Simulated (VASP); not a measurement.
# Ga2O3 (R-3c) in VASP: single point with PBE+D3(BJ)

Aim: the single point of Ga2O3 with PBE+D3(BJ).

Everything below comes from runs of VASP 6.6.1. Logs are shortened: lines on timing, memory, paths and dates and some standing lists are left out, and cuts for length are marked.

## 1. The cell of the first run

It takes space group R-3c (No. 167, trigonal). The conventional cell has a = 5.032 Å, b = 5.032 Å, c = 13.532 Å, α = 90.00°, β = 90.00°, γ = 120.00°. Ga (site symmetry 3) has 6 O at 1.94 to 2.09 Å within 2.6 Å. Within 2.9 Å of O (site symmetry 2) lie 4 Ga at 1.94 to 2.09 Å and 8 O at 2.64 to 2.86 Å.

## 2. Single point, PBE+D3(BJ)

Contents of INCAR:

```
PREC = Accurate
ENCUT = 600
EDIFF = 1E-6
ISMEAR = 0
SIGMA = 0.02
LREAL = False
LASPH = True
NELM = 120
ALGO = Normal
ISIF = 2
LWAVE = False
LCHARG = True
GGA = PE
IVDW = 12
LELF = True
LVHAR = True
NBANDS = 55
GGA_COMPAT = False
```

Contents of KPOINTS:

```
Automatic mesh
0
Gamma
  6 6 6
```

Contents of POSCAR:

```
Ga2O3
1.0
    2.5161843212      1.4527197119      4.5105405166
   -2.5161843212      1.4527197119      4.5105405166
    0.0000000000     -2.9054393736      4.5105405328
Ga O
4 6
Direct
    0.3559062418      0.3559062418      0.3559062418
    0.1440937582      0.1440937582      0.1440937582
    0.6440937582      0.6440937582      0.6440937582
    0.8559062418      0.8559062418      0.8559062418
    0.5531578677      0.9468421323      0.2500000000
    0.2500000000      0.5531578677      0.9468421323
    0.9468421323      0.2500000000      0.5531578677
    0.4468421323      0.0531578677      0.7500000000
    0.7500000000      0.4468421323      0.0531578677
    0.0531578677      0.7500000000      0.4468421323
```

Potentials or basis: VASP PAW PBE potentials, release 64 (Ga_d, O).

Run with:

```bash
> cat potpaw_PBE.64/Ga_d/POTCAR potpaw_PBE.64/O/POTCAR > POTCAR
> mpirun -np 1 vasp_std > vasp.out
```

OUTCAR:

```text
PREC = Accurate
   ENCUT = 600
   EDIFF = 1E-6
   ISMEAR = 0
   LREAL = False
   LASPH = True
   NELM = 120
   ISIF = 2
   GGA = PE
   IVDW = 12
 IVDW          = 12

 ion  position               nearest neighbor table
   1  0.356  0.356  0.356-   9 1.94   8 1.94  10 1.94   7 2.09   5 2.09   6 2.09   2 2.87
   2  0.144  0.144  0.144-  10 1.94   8 1.94   9 1.94   6 2.09   5 2.09   7 2.09   1 2.87
   3  0.644  0.644  0.644-   6 1.94   5 1.94   7 1.94  10 2.09   8 2.09   9 2.09   4 2.87
   4  0.856  0.856  0.856-   7 1.94   5 1.94   6 1.94   9 2.09   8 2.09  10 2.09   3 2.87
   5  0.553  0.947  0.250-   3 1.94   4 1.94   1 2.09   2 2.09
   6  0.250  0.553  0.947-   3 1.94   4 1.94   2 2.09   1 2.09
   7  0.947  0.250  0.553-   4 1.94   3 1.94   1 2.09   2 2.09
   8  0.447  0.053  0.750-   1 1.94   2 1.94   3 2.09   4 2.09
   9  0.750  0.447  0.053-   1 1.94   2 1.94   4 2.09   3 2.09
  10  0.053  0.750  0.447-   2 1.94   1 1.94   3 2.09   4 2.09

  LATTYP: Found a trigonal (rhomboedric) cell.
 ALAT       =     5.3653102288
 COS(alpha) =     0.5601291095

  Lattice vectors:

 A1 = (   2.5161843212,   1.4527197119,   4.5105405166)
 A2 = (  -2.5161843212,   1.4527197119,   4.5105405166)
 A3 = (   0.0000000000,  -2.9054393736,   4.5105405328)

Analysis of symmetry for initial positions (statically):
=====================================================================
 Subroutine PRICEL returns:
 Original cell was already a primitive cell.

 Routine SETGRP: Setting up the symmetry group for a
 trigonal (rhombohedral) supercell.

 Subroutine GETGRP returns: Found 12 space group operations
 (whereof  6 operations were pure point group operations)
 out of a pool of 12 trial point group operations.

The static configuration has the point symmetry S_6 .
 The point group associated with its full space group is D_3d.

Analysis of symmetry for dynamics (positions and initial velocities):
=====================================================================
 Subroutine PRICEL returns:
 Original cell was already a primitive cell.

 Routine SETGRP: Setting up the symmetry group for a
 trigonal (rhombohedral) supercell.

 Subroutine GETGRP returns: Found 12 space group operations
 (whereof  6 operations were pure point group operations)
 out of a pool of 12 trial point group operations.

The dynamic configuration has the point symmetry S_6 .
 The point group associated with its full space group is D_3d.

 Subroutine INISYM returns: Found 12 space group operations
 (whereof  6 operations are pure point group operations),
 and found     1 'primitive' translations

----------------------------------------------------------------------------------------

                                     Primitive cell

  volume of cell :      98.9246

  direct lattice vectors                    reciprocal lattice vectors
     2.516184321  1.452719712  4.510540517     0.198713582  0.114727340  0.073900973
    -2.516184321  1.452719712  4.510540517    -0.198713582  0.114727340  0.073900973
     0.000000000 -2.905439374  4.510540533     0.000000000 -0.229454680  0.073900974

  length of vectors
     5.365310229  5.365310229  5.365310229     0.241061826  0.241061826  0.241061826

  position of ions in fractional coordinates (direct lattice)
     0.355906242  0.355906242  0.355906242
     0.144093758  0.144093758  0.144093758
     0.644093758  0.644093758  0.644093758
     0.855906242  0.855906242  0.855906242
     0.553157868  0.946842132  0.250000000
     0.250000000  0.553157868  0.946842132
     0.946842132  0.250000000  0.553157868
     0.446842132  0.053157868  0.750000000
     0.750000000  0.446842132  0.053157868
     0.053157868  0.750000000  0.446842132

  ion indices of the primitive-cell ions
   primitive index   ion index
                 1           1
                 2           2
                 3           3
                 4           4
                 5           5
                 6           6
                 7           7
                 8           8
                 9           9
                10          10

----------------------------------------------------------------------------------------

 KPOINTS: Automatic mesh

Automatic generation of k-mesh.
 Grid dimensions read from file:
 generate k-points for:    6    6    6

 Generating k-lattice:

  Cartesian coordinates                     Fractional coordinates (reciprocal lattice)
     0.033118930  0.019121223  0.012316829     0.166666667 -0.000000000 -0.000000000
    -0.033118930  0.019121223  0.012316829    -0.000000000  0.166666667 -0.000000000
     0.000000000 -0.038242447  0.012316829     0.000000000  0.000000000  0.166666667

  Length of vectors
     0.040176971  0.040176971  0.040176971

  Shift w.r.t. Gamma in fractional coordinates (k-lattice)
     0.000000000  0.000000000  0.000000000

 Subroutine IBZKPT returns following result:
 ===========================================

 Found     32 irreducible k-points:

 Following reciprocal coordinates:
            Coordinates               Weight
  0.000000  0.000000  0.000000      1.000000
  0.166667 -0.000000  0.000000      6.000000
  0.333333 -0.000000  0.000000      6.000000
  0.500000  0.000000  0.000000      3.000000
  0.166667  0.166667  0.000000      6.000000
  0.333333  0.166667  0.000000     12.000000
[... 16 lines left out ...]
  0.500000  0.500000  0.166667      6.000000
 -0.333333  0.500000  0.166667     12.000000
 [... further k-points ...]
   k-points           NKPTS =     32   k-points in BZ     NKDIM =     32   number of bands    NBANDS=     55
   number of dos      NEDOS =    301   number of ions     NIONS =     10
   total plane-waves  NPLWV = 110592
   dimension x,y,z NGX =    48 NGY =   48 NGZ =   48
   dimension x,y,z NGXF=    96 NGYF=   96 NGZF=   96
   ions per type =               4   6
   NGX,Y,Z   is equivalent  to a cutoff of  14.87, 14.87, 14.87 a.u.
   NGXF,Y,Z  is equivalent  to a cutoff of  29.75, 29.75, 29.75 a.u.
 SYSTEM =  unknown system
   PREC   = accura    normal or accurate (medium, high low for compatibility)
   ISTART =      0    job   : 0-new  1-cont  2-samecut
   ICHARG =      2    charge: 1-file 2-atom 10-const
   ISPIN  =      1    spin polarized calculation?
   LNONCOLLINEAR =      F non collinear calculations
   LSORBIT =      F    spin-orbit coupling
   LASPH  =      T    aspherical Exc in radial PAW
   ENCUT  =  600.0 eV  44.10 Ry    6.64 a.u.  10.72 10.72 10.72*2*pi/ulx,y,z
   NELM   =    120;   NELMIN=  2; NELMDL= -5     # of ELM steps
   EDIFF  = 0.1E-05   stopping-criterion for ELM
   LREAL  =      F    real-space projection
[... 7 lines left out ...]
   TEBEG  =    0.0;   TEEND  =   0.0 temperature during run
   PSTRESS=    0.0 pullay stress
   NELECT =      88.0000    total number of electrons
   NUPDOWN=      -1.0000    fix difference up-down
   EMIN   =  10.00;   EMAX   =-10.00  energy-range for DOS
   EFERMI =   0.00;   METHOD = LEGACY
   ISMEAR =     0;   SIGMA  =   0.02  broadening in eV -4-tet -1-fermi 0-gaus
   EFERMI_NEDOS =   21; number of points for ismear=-14 and -15
   IALGO  =     38    algorithm
   IMIX   =      4    mixing-type and parameters
     AMIX     =   0.40;   BMIX     =  1.00
     AMIX_MAG =   1.60;   BMIX_MAG =  1.00
  volume/ion in A,a.u.               =       9.89        66.76
  Fermi-wavevector in a.u.,A,eV,Ry     =   1.574470  2.975317 33.728235  2.478955
  Thomas-Fermi vector in A             =   2.675599
   LORBIT       =      0    0 simple, 1 ext, 2 COOP (PROOUT), +10 PAW based schemes
   GGA     = PE    functional components
   LHFCALC =     F    Hartree Fock is set to
   AEXX    =    0.0000 exact exchange contribution
   IVDW    =    12    specifies the selected vdW correction
   LEPSILON=     F    determine dielectric tensor
   LRPA    =     F    only Hartree local field effects (RPA)
 non-spin polarized calculation
 Gauss-broadening in eV      SIGMA  =   0.02
  energy-cutoff  :      600.00
  volume of cell :       98.92
 maximum number of plane-waves:      3316
 NGX is ok and might be reduce to    48
   NGX = 21   NGY = 21   NGZ = 21

 number of electron      87.9999995 magnetization

 Free energy of the ion-electron system (eV)
  ---------------------------------------------------
  ext. energy  EPLUGINS =         0.00000000
  ---------------------------------------------------
  free energy    TOTEN  =       -59.37876600 eV

  energy without entropy =      -59.37876600  energy(sigma->0) =      -59.37876600

 E-fermi :   4.4259     XC(G=0): -12.0567

 val. band max:        4.2801176651   @ k =  -0.1667   0.1667   0.0000
 cond. band min:       6.8448894717   @ k =   0.0000   0.0000   0.0000
 fundamental gap:      2.5647718066
 Fermi energy:         4.4258646301

 k-point     1 :       0.0000    0.0000    0.0000
  band No.  band energies     occupation
      1     -14.5317      2.00000
      2     -12.6117      2.00000
      3     -12.6117      2.00000
      4     -12.5832      2.00000
      5     -12.5689      2.00000
      6     -12.5689      2.00000
[... 47 lines left out ...]
     54      15.2942      0.00000
     55      16.4093      0.00000

 k-point     2 :       0.1667   -0.0000    0.0000
  band No.  band energies     occupation
      1     -14.4105      2.00000
      2     -12.7389      2.00000
      3     -12.6240      2.00000
      4     -12.6198      2.00000
      5     -12.5775      2.00000
      6     -12.5542      2.00000
[... 47 lines left out ...]
     54      15.8896      0.00000
     55      16.2288      0.00000
[... 1216 lines left out ...]
     54      16.3248      0.00000
     55      16.4192      0.00000

 k-point    24 :      -0.3333    0.5000    0.1667
  band No.  band energies     occupation
      1     -13.5377      2.00000
      2     -13.2383      2.00000
      3     -12.9466      2.00000
      4     -12.8259      2.00000
      5     -12.6053      2.00000
      6     -12.5638      2.00000
[... 47 lines left out ...]
     54      16.1573      0.00000
     55      16.4549      0.00000

 [... further k-points ...]

------------------------ aborting loop because EDIFF is reached ----------------------------------------

 Edisp (eV)   -2.11009

 E8    (eV) :    -0.8255

  FORCE on cell =-STRESS in cart. coord.  units (eV):
  Direction    XX          YY          ZZ          XY          YZ          ZX
  --------------------------------------------------------------------------------------
  -------------------------------------------------------------------------------------
  Total       0.45918     0.45918     0.38617     0.00000    -0.00000     0.00000
  in kB       7.43687     7.43687     6.25431     0.00000    -0.00000     0.00000
  external pressure =        7.04 kB  Pullay stress =        0.00 kB

 VOLUME and BASIS-vectors are now :
 -----------------------------------------------------------------------------
  energy-cutoff  :      600.00
  volume of cell :       98.92
      direct lattice vectors                 reciprocal lattice vectors
     2.516184321  1.452719712  4.510540517     0.198713582  0.114727340  0.073900973
    -2.516184321  1.452719712  4.510540517    -0.198713582  0.114727340  0.073900973
     0.000000000 -2.905439374  4.510540533     0.000000000 -0.229454680  0.073900974

 POSITION                                       TOTAL-FORCE (eV/Angst)
 -----------------------------------------------------------------------------------
      0.00000      0.00000      4.81599         0.000000      0.000000      0.014461
      0.00000      0.00000      1.94982         0.000000     -0.000000     -0.014461
      0.00000      0.00000      8.71563         0.000000     -0.000000     -0.014461
      0.00000      0.00000     11.58180         0.000000      0.000000      0.014461
     -0.99058      1.45272      7.89345         0.003206      0.000000      0.000000
     -0.76280     -1.58423      7.89345        -0.001603      0.002777     -0.000000
      1.75338      0.13151      7.89345        -0.001603     -0.002777      0.000000
      0.99058     -1.45272      5.63818        -0.003206      0.000000      0.000000
      0.76280      1.58423      5.63818         0.001603     -0.002777      0.000000
     -1.75338     -0.13151      5.63818         0.001603      0.002777     -0.000000
 -----------------------------------------------------------------------------------
    total drift:                                0.000000      0.000000     -0.000000

  FREE ENERGIE OF THE ION-ELECTRON SYSTEM (eV)
  ---------------------------------------------------
  free  energy   TOTEN  =       -61.4888538330 eV

  energy  without entropy=      -61.4888538330  energy(sigma->0) =      -61.48885383
```

It took 7 min on 1 thread of Oxide Virtual Turin-like, shared host; peak memory 0.37 GiB.

What came out:

| Quantity | Value |
| --- | --- |
| Free energy | -61.4889 eV |
| Pressure | 0.7 GPa |
| Largest force | 0.014 eV/Å |
| Band gap on the k mesh | 2.56 eV (least direct gap 2.81 eV) |
| Dispersion energy per atom | -0.211 eV |

Forces in eV/Å, atoms in the order of the input:
```
Ga   0.000  0.000  0.014
Ga   0.000  0.000 -0.014
Ga   0.000  0.000 -0.014
Ga   0.000  0.000  0.014
O    0.003  0.000  0.000
O   -0.002  0.003  0.000
O   -0.002 -0.003  0.000
O   -0.003  0.000  0.000
O    0.002 -0.003  0.000
O    0.002  0.003  0.000
```

Stress tensor (GPa, compression positive):
```
0.74 0.00 0.00
0.00 0.74 0.00
0.00 0.00 0.63
```

A k mesh can miss the band edges.
